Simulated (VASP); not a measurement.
CaO:

```
Ca O
1.0
     3.98103    0.00000    0.00000
    -1.99051    3.44767    0.00000
     0.00000    0.00000    4.77012
Ca O
2 2
Direct
  0.33333 0.66667 0.25000
  0.66667 0.33333 0.75000
  0.66667 0.33333 0.25000
  0.33333 0.66667 0.75000
```

Program: VASP 6.6.1. Alike in all runs: task single point; potentials or basis VASP PAW PBE potentials, release 64 (Ca_sv, O); no spin polarisation; cell as given; k mesh 6 × 6 × 4; cutoff (eV) 520; smearing gaussian 0.01 eV.

Q: Order these runs on this cell by their band gap on the k mesh, lowest first.
A. level PBE0
B. level r2SCAN0
C. level HSE06; screening parameter 0.2079 1/Å

A: C (4.56 eV), A (5.27 eV), B (5.52 eV).

Run times: 3 timed runs behind this (inputs of 4 atoms) took 36 to 57 min of wall time each, on 4 MPI ranks of Intel Xeon Platinum 8488C (Sapphire Rapids). The hosts were shared with other jobs, which can slow a run.
